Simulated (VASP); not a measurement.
# Cl2O (antifluorite type) (Fm-3m) in VASP: a series of runs

Cl2O (antifluorite type) is run at these levels: PBE; tasks: single point.

Everything below comes from runs of VASP 6.6.1. Logs are shortened: lines on timing, memory, paths and dates and some standing lists are left out, and cuts for length are marked.

## 1. The cell of the first run

It takes space group Fm-3m (No. 225, cubic). The conventional cell has a = 5.897 Å, b = 5.897 Å, c = 5.897 Å, α = 90.00°, β = 90.00°, γ = 90.00°. Within 3.4 Å of Cl (site symmetry -43m) lie 4 O at 2.55 Å and 6 Cl at 2.95 Å. O (site symmetry m-3m) has 8 Cl at 2.55 Å within 3.4 Å.

## 2. Single point, PBE

File INCAR:

```
SYSTEM = Cl2O
PREC = Accurate
ENCUT = 520
EDIFF = 1E-7
ISMEAR = -1
SIGMA = 0.06122561905347299
LREAL = .False.
LASPH = .True.
NELM = 80
ALGO = Normal
ISIF = 2
LWAVE = .False.
LCHARG = .False.
GGA = PE
NBANDS = 17
```

File KPOINTS:

```
Automatic mesh
0
Gamma
  11 11 11
  0 0 0
```

File POSCAR:

```
Cl2O
1.0
    0.0000000000      2.9487405529      2.9487405529
    2.9487405529      0.0000000000      2.9487405529
    2.9487405529      2.9487405529      0.0000000000
Cl O
2 1
Direct
    0.2500000000      0.2500000000      0.2500000000
    0.7500000000      0.7500000000      0.7500000000
    0.0000000000      0.0000000000      0.0000000000
```

Potentials or basis: VASP PAW PBE potentials, release 64 (Cl, O).

Started as:

```sh
cat potpaw_PBE.64/Cl/POTCAR potpaw_PBE.64/O/POTCAR > POTCAR
mpirun -np 1 vasp_std > vasp.out
```

OUTCAR:

```text
SYSTEM = Cl2O
   PREC = Accurate
   ENCUT = 520
   EDIFF = 1E-7
   ISMEAR = -1
   LREAL = .False.
   LASPH = .True.
   NELM = 80
   ISIF = 2
   GGA = PE

 ion  position               nearest neighbor table
   1  0.250  0.250  0.250-
   2  0.750  0.750  0.750-
   3  0.000  0.000  0.000-

  LATTYP: Found a face centered cubic cell.
 ALAT       =     5.8974811058

  Lattice vectors:

 A1 = (   0.0000000000,   2.9487405529,   2.9487405529)
 A2 = (   2.9487405529,   0.0000000000,   2.9487405529)
 A3 = (   2.9487405529,   2.9487405529,   0.0000000000)

Analysis of symmetry for initial positions (statically):
=====================================================================
 Subroutine PRICEL returns:
 Original cell was already a primitive cell.

 Routine SETGRP: Setting up the symmetry group for a
 face centered cubic supercell.

 Subroutine GETGRP returns: Found 48 space group operations
 (whereof 48 operations were pure point group operations)
 out of a pool of 48 trial point group operations.

The static configuration has the point symmetry O_h .

Analysis of symmetry for dynamics (positions and initial velocities):
=====================================================================
 Subroutine PRICEL returns:
 Original cell was already a primitive cell.

 Routine SETGRP: Setting up the symmetry group for a
 face centered cubic supercell.

 Subroutine GETGRP returns: Found 48 space group operations
 (whereof 48 operations were pure point group operations)
 out of a pool of 48 trial point group operations.

The dynamic configuration has the point symmetry O_h .

 Subroutine INISYM returns: Found 48 space group operations
 (whereof 48 operations are pure point group operations),
 and found     1 'primitive' translations

----------------------------------------------------------------------------------------

                                     Primitive cell

  volume of cell :      51.2790

  direct lattice vectors                    reciprocal lattice vectors
     0.000000000  2.948740553  2.948740553    -0.169563918  0.169563918  0.169563918
     2.948740553  0.000000000  2.948740553     0.169563918 -0.169563918  0.169563918
     2.948740553  2.948740553  0.000000000     0.169563918  0.169563918 -0.169563918

  length of vectors
     4.170148882  4.170148882  4.170148882     0.293693320  0.293693320  0.293693320

  position of ions in fractional coordinates (direct lattice)
     0.250000000  0.250000000  0.250000000
     0.750000000  0.750000000  0.750000000
     0.000000000  0.000000000  0.000000000

  ion indices of the primitive-cell ions
   primitive index   ion index
                 1           1
                 2           2
                 3           3

----------------------------------------------------------------------------------------

 KPOINTS: Automatic mesh

Automatic generation of k-mesh.
 Grid dimensions read from file:
 generate k-points for:   11   11   11

 Generating k-lattice:

  Cartesian coordinates                     Fractional coordinates (reciprocal lattice)
    -0.015414902  0.015414902  0.015414902     0.090909091  0.000000000  0.000000000
     0.015414902 -0.015414902  0.015414902     0.000000000  0.090909091  0.000000000
     0.015414902  0.015414902 -0.015414902     0.000000000  0.000000000  0.090909091

  Length of vectors
     0.026699393  0.026699393  0.026699393

  Shift w.r.t. Gamma in fractional coordinates (k-lattice)
     0.000000000  0.000000000  0.000000000

 Subroutine IBZKPT returns following result:
 ===========================================

 Found     56 irreducible k-points:

 Following reciprocal coordinates:
            Coordinates               Weight
  0.000000  0.000000  0.000000      1.000000
  0.090909  0.000000  0.000000      8.000000
  0.181818  0.000000  0.000000      8.000000
  0.272727  0.000000  0.000000      8.000000
  0.363636  0.000000  0.000000      8.000000
  0.454545  0.000000  0.000000      8.000000
[... 16 lines left out ...]
 -0.272727  0.181818  0.000000     24.000000
 -0.181818  0.181818  0.000000     12.000000
 [... further k-points ...]
   k-points           NKPTS =     56   k-points in BZ     NKDIM =     56   number of bands    NBANDS=     17
   number of dos      NEDOS =    301   number of ions     NIONS =      3
   total plane-waves  NPLWV =  32768
   dimension x,y,z NGX =    32 NGY =   32 NGZ =   32
   dimension x,y,z NGXF=    64 NGYF=   64 NGZF=   64
   ions per type =               2   1
   NGX,Y,Z   is equivalent  to a cutoff of  12.76, 12.76, 12.76 a.u.
   NGXF,Y,Z  is equivalent  to a cutoff of  25.51, 25.51, 25.51 a.u.
 SYSTEM =  Cl2O
   PREC   = accura    normal or accurate (medium, high low for compatibility)
   ISTART =      0    job   : 0-new  1-cont  2-samecut
   ICHARG =      2    charge: 1-file 2-atom 10-const
   ISPIN  =      1    spin polarized calculation?
   LNONCOLLINEAR =      F non collinear calculations
   LSORBIT =      F    spin-orbit coupling
   LASPH  =      T    aspherical Exc in radial PAW
   ENCUT  =  520.0 eV  38.22 Ry    6.18 a.u.   7.75  7.75  7.75*2*pi/ulx,y,z
   NELM   =     80;   NELMIN=  2; NELMDL= -5     # of ELM steps
   EDIFF  = 0.1E-06   stopping-criterion for ELM
   LREAL  =      F    real-space projection
   EDIFFG = 0.1E-05   stopping-criterion for IOM
   NSW    =      0    number of steps for IOM
   IBRION =     -1    ionic relax: 0-MD 1-quasi-New 2-CG
   NFREE  =      0    steps in history (QN), initial steepest desc. (CG)
   ISIF   =      2    stress and relaxation
   ISYM   =      2    0-nonsym 1-usesym 2-fastsym
   POTIM  = 0.5000    time-step for ionic-motion
   TEBEG  =    0.0;   TEEND  =   0.0 temperature during run
   PSTRESS=    0.0 pullay stress
   NELECT =      20.0000    total number of electrons
   NUPDOWN=      -1.0000    fix difference up-down
   EMIN   =  10.00;   EMAX   =-10.00  energy-range for DOS
   EFERMI =   0.00;   METHOD = LEGACY
   ISMEAR =    -1;   SIGMA  =   0.06  broadening in eV -4-tet -1-fermi 0-gaus
   EFERMI_NEDOS =   21; number of points for ismear=-14 and -15
   IALGO  =     38    algorithm
   IMIX   =      4    mixing-type and parameters
     AMIX     =   0.40;   BMIX     =  1.00
     AMIX_MAG =   1.60;   BMIX_MAG =  1.00
  volume/ion in A,a.u.               =      17.09       115.35
  Fermi-wavevector in a.u.,A,eV,Ry     =   1.196111  2.260323 19.465614  1.430682
  Thomas-Fermi vector in A             =   2.332060
   LORBIT       =      0    0 simple, 1 ext, 2 COOP (PROOUT), +10 PAW based schemes
   GGA     = PE    functional components
   LHFCALC =     F    Hartree Fock is set to
   AEXX    =    0.0000 exact exchange contribution
   IVDW    =     0    specifies the selected vdW correction
   LEPSILON=     F    determine dielectric tensor
   LRPA    =     F    only Hartree local field effects (RPA)
 non-spin polarized calculation
  energy-cutoff  :      520.00
  volume of cell :       51.28
 maximum number of plane-waves:      1411
   NGX = 15   NGY = 15   NGZ = 15

 number of electron      20.0000001 magnetization

 Free energy of the ion-electron system (eV)
  ---------------------------------------------------
  ext. energy  EPLUGINS =         0.00000000
  ---------------------------------------------------
  free energy    TOTEN  =        -3.95515393 eV

  energy without entropy =       -3.86572519  energy(sigma->0) =       -3.91043956

 E-fermi :   2.1158     XC(G=0):  -9.7280

 val. band max:        2.1101201268   @ k =  -0.3636   0.2727   0.0000
 cond. band min:       2.1163429258   @ k =  -0.4545   0.2727   0.0000
 fundamental gap:      0.0062227990
 Fermi energy:         2.1158196516

 k-point     1 :       0.0000    0.0000    0.0000
  band No.  band energies     occupation
      1     -15.6399      2.00000
      2     -12.0690      2.00000
      3     -11.0815      2.00000
      4      -1.0744      2.00000
      5      -1.0744      2.00000
      6      -1.0744      2.00000
[... 9 lines left out ...]
     16      13.2318      0.00000
     17      13.2318      0.00000

 k-point     2 :       0.0909    0.0000    0.0000
  band No.  band energies     occupation
      1     -15.5938      2.00000
      2     -12.0983      2.00000
      3     -11.1379      2.00000
      4      -1.3886      2.00000
      5      -1.1871      2.00000
      6      -1.1871      2.00000
[... 9 lines left out ...]
     16      13.2450      0.00000
     17      13.3254      0.00000

 k-point     3 :       0.1818    0.0000    0.0000
  band No.  band energies     occupation
      1     -15.4625      2.00000
      2     -12.1763      2.00000
      3     -11.3010      2.00000
      4      -1.6452      2.00000
      5      -1.3722      2.00000
      6      -1.3722      2.00000
[... 9 lines left out ...]
     16      13.5709      0.00000
     17      13.6303      0.00000

 k-point     4 :       0.2727    0.0000    0.0000
  band No.  band energies     occupation
      1     -15.2692      2.00000
      2     -12.2812      2.00000
      3     -11.5391      2.00000
      4      -1.6755      2.00000
      5      -1.5271      2.00000
      6      -1.5271      2.00000
[... 9 lines left out ...]
     16      14.2435      0.00000
     17      14.2438      0.00000

 k-point     5 :       0.3636    0.0000    0.0000
  band No.  band energies     occupation
      1     -15.0616      2.00000
      2     -12.3918      2.00000
      3     -11.7784      2.00000
      4      -1.6303      2.00000
      5      -1.6303      2.00000
      6      -1.5297      2.00000
[... 9 lines left out ...]
     16      15.2479      0.00000
     17      15.2479      0.00000

 k-point     6 :       0.4545    0.0000    0.0000
  band No.  band energies     occupation
      1     -14.9181      2.00000
      2     -12.4754      2.00000
      3     -11.9243      2.00000
      4      -1.6803      2.00000
      5      -1.6803      2.00000
      6      -1.3538      2.00000
[... 9 lines left out ...]
     16      16.4220      0.00000
     17      16.5090      0.00000

 k-point     7 :       0.0909    0.0909    0.0000
  band No.  band energies     occupation
      1     -15.5784      2.00000
      2     -12.1091      2.00000
      3     -11.1540      2.00000
      4      -1.4780      2.00000
      5      -1.4780      2.00000
      6      -0.8394      2.00000
[... 9 lines left out ...]
     16      13.2646      0.00000
     17      13.3808      0.00000

 k-point     8 :       0.1818    0.0909    0.0000
  band No.  band energies     occupation
      1     -15.4754      2.00000
      2     -12.1730      2.00000
      3     -11.2755      2.00000
      4      -1.7434      2.00000
      5      -1.7157      2.00000
      6      -0.8713      2.00000
[... 9 lines left out ...]
     16      13.6190      0.00000
     17      13.6211      0.00000
[... 203 lines left out ...]
      1     -15.0694      2.00000
      2     -12.4054      2.00000
      3     -11.7114      2.00000
      4      -2.3037      2.00000
      5      -2.2252      2.00000
      6      -1.2924      2.00000
[... 9 lines left out ...]
     16      14.7247      0.00000
     17      15.0657      0.00000

 k-point    20 :       0.4545    0.1818    0.0000
  band No.  band energies     occupation
      1     -14.8935      2.00000
      2     -12.4615      2.00000
      3     -11.9390      2.00000
      4      -2.2892      2.00000
      5      -2.2323      2.00000
      6      -1.3901      2.00000
[... 9 lines left out ...]
     16      15.2391      0.00000
     17      15.9500      0.00000

 k-point    21 :      -0.4545    0.1818    0.0000
  band No.  band energies     occupation
      1     -14.8059      2.00000
      2     -12.4571      2.00000
      3     -12.0852      2.00000
      4      -2.3027      2.00000
      5      -2.1658      2.00000
      6      -1.2977      2.00000
[... 9 lines left out ...]
     16      15.6757      0.00000
     17      15.9004      0.00000

 k-point    22 :      -0.3636    0.1818    0.0000
  band No.  band energies     occupation
      1     -14.8561      2.00000
      2     -12.4155      2.00000
      3     -12.0571      2.00000
      4      -2.3588      2.00000
      5      -1.9437      2.00000
      6      -1.2762      2.00000
[... 9 lines left out ...]
     16      15.7270      0.00000
     17      16.0385      0.00000

 k-point    23 :      -0.2727    0.1818    0.0000
  band No.  band energies     occupation
      1     -15.0140      2.00000
      2     -12.3701      2.00000
      3     -11.8594      2.00000
      4      -2.3278      2.00000
      5      -1.6430      2.00000
      6      -1.4376      2.00000
[... 9 lines left out ...]
     16      15.3395      0.00000
     17      15.8107      0.00000

 k-point    24 :      -0.1818    0.1818    0.0000
  band No.  band energies     occupation
      1     -15.2048      2.00000
      2     -12.3044      2.00000
      3     -11.6150      2.00000
      4      -2.1769      2.00000
      5      -1.5818      2.00000
      6      -1.3055      2.00000
[... 9 lines left out ...]
     16      14.5815      0.00000
     17      14.9110      0.00000

 [... further k-points ...]
[... 5 lines left out ...]
  --------------------------------------------------------------------------------------
  -------------------------------------------------------------------------------------
  Total        0.9021338      0.9021338      0.9021338     -0.0000000      0.0000000      0.0000000
  in kB       28.1865449     28.1865449     28.1865449     -0.0000000      0.0000000      0.0000000
  external PRESSURE =      28.1865449 kB  Pullay stress =       0.0000000 kB

 VOLUME and BASIS-vectors are now :
 -----------------------------------------------------------------------------
  energy-cutoff  :      520.00
  volume of cell :       51.28
      direct lattice vectors                 reciprocal lattice vectors
     0.000000000  2.948740553  2.948740553    -0.169563918  0.169563918  0.169563918
     2.948740553  0.000000000  2.948740553     0.169563918 -0.169563918  0.169563918
     2.948740553  2.948740553  0.000000000     0.169563918  0.169563918 -0.169563918

 POSITION                                       TOTAL-FORCE (eV/Angst)
 -----------------------------------------------------------------------------------
      1.47437      1.47437      1.47437         0.000000      0.000000     -0.000000
      4.42311      4.42311      4.42311        -0.000000     -0.000000      0.000000
      0.00000      0.00000      0.00000         0.000000     -0.000000      0.000000
 -----------------------------------------------------------------------------------
    total drift:                                0.000000     -0.000000      0.000000

  FREE ENERGIE OF THE ION-ELECTRON SYSTEM (eV)
  ---------------------------------------------------
  free  energy   TOTEN  =        -3.9551539300 eV

  energy  without entropy=       -3.8657251905  energy(sigma->0) =       -3.91043956
```

Run time: 53 s. Hardware: 1 thread of Intel Xeon Platinum 8488C (Sapphire Rapids), shared host; peak memory 0.19 GiB.

Results:

```yaml
Free_energy: -3.9552 eV
Pressure: 2.8 GPa
Band_gap_on_the_k_mesh: zero (bands 10 and 11 overlap by 0.33 eV)
```

## 3. Single point, PBE

This run uses another cell than the first one, of 17.46 Å³/atom.

File INCAR:

```
SYSTEM = Cl2O
ALGO = Normal
EDIFF = 1E-6
ENCUT = 520
GGA = PE
ISIF = 2
ISMEAR = -1
LASPH = .True.
LCHARG = .True.
LELF = .True.
LREAL = .False.
LVHAR = .True.
LWAVE = .False.
NBANDS = 17
NELM = 100
PREC = Accurate
SIGMA = 0.06122561905347299
```

File KPOINTS:

```
k-points
0
Gamma
  11 11 11
  0 0 0
```

File POSCAR:

```
Cl2O
1.0
    0.0000000000      2.9695070157      2.9695070157
    2.9695070157      0.0000000000      2.9695070157
    2.9695070157      2.9695070157      0.0000000000
Cl O
2 1
Direct
    0.2500000000      0.2500000000      0.2500000000
    0.7500000000      0.7500000000      0.7500000000
    0.0000000000      0.0000000000      0.0000000000
```

Potentials or basis: VASP PAW PBE potentials, release 64 (Cl, O).

Started as:

```sh
cat potpaw_PBE.64/Cl/POTCAR potpaw_PBE.64/O/POTCAR > POTCAR
mpirun -np 1 vasp_std > vasp.out
```

It took 46 s on 1 thread of Intel Xeon Platinum 8488C (Sapphire Rapids), shared host; peak memory 0.18 GiB.

The run converged. Its results:

- Free energy: -3.9714 eV
- Pressure: 1.8 GPa
- Band gap on the k mesh: zero (bands 10 and 11 overlap by 0.32 eV)

Levels at points of the mesh, in eV from the Fermi level:
```csv
k point,band 7,band 8,band 9,band 10,band 11,band 12,band 13,band 14
"(0.00, 0.00, 0.00)",-2.64,-2.64,-2.64,0.25,0.25,0.25,9.02,9.76
```

## 4. Single point, PBE

This run uses another cell than the first one, of 17.82 Å³/atom.

File INCAR:

```
PREC = Accurate ; ENCUT = 520
EDIFF = 1E-6 ; ISMEAR = -1
SIGMA = 0.06122561905347299 ; LREAL = False
LASPH = True ; NELM = 100
ALGO = Normal ; ISIF = 2
LWAVE = False ; LCHARG = False
GGA = PE ; NBANDS = 17
```

File KPOINTS:

```
regular mesh
0
Gamma
  11 11 11
```

File POSCAR:

```
Cl2O
1.0
    0.0000000000      2.9899870216      2.9899870216
    2.9899870216      0.0000000000      2.9899870216
    2.9899870216      2.9899870216      0.0000000000
Cl O
2 1
Direct
    0.2500000000      0.2500000000      0.2500000000
    0.7500000000      0.7500000000      0.7500000000
    0.0000000000      0.0000000000      0.0000000000
```

Started as:

```sh
cat potpaw_PBE.64/Cl/POTCAR potpaw_PBE.64/O/POTCAR > POTCAR
mpirun -np 1 vasp_std > vasp.out
```

Run time: 44 s. Hardware: 1 thread of Intel Xeon Platinum 8488C (Sapphire Rapids), shared host; peak memory 0.19 GiB.

The run converged. Its results:

```yaml
Free_energy: -3.9807 eV
Pressure: 0.8 GPa
Band_gap_on_the_k_mesh: zero (bands 10 and 11 overlap by 0.31 eV)
```

Levels at points of the mesh, in eV from the Fermi level:
```tsv
k point	band 8	band 9	band 10	band 11	band 12	band 13
(0.00, 0.00, 0.00)	-2.56	-2.56	0.25	0.25	0.25	8.96
```

## 5. The runs side by side

```tsv
cell	gap on the mesh (eV)	pressure (GPa)
a = 4.170 Å, angles 60.0°, 3 atoms	none	2.8
a = 4.200 Å, angles 60.0°, 3 atoms	none	1.8
a = 4.228 Å, angles 60.0°, 3 atoms	none	0.8
```

Alike in all rows: task single point; level PBE; potentials or basis VASP PAW PBE potentials, release 64 (Cl, O); no spin polarisation; k mesh 11 × 11 × 11; cutoff (eV) 520; smearing fermi-dirac 0.0612256 eV.

Total energies depend on the potentials used, so only differences within one code and one set of settings carry meaning.
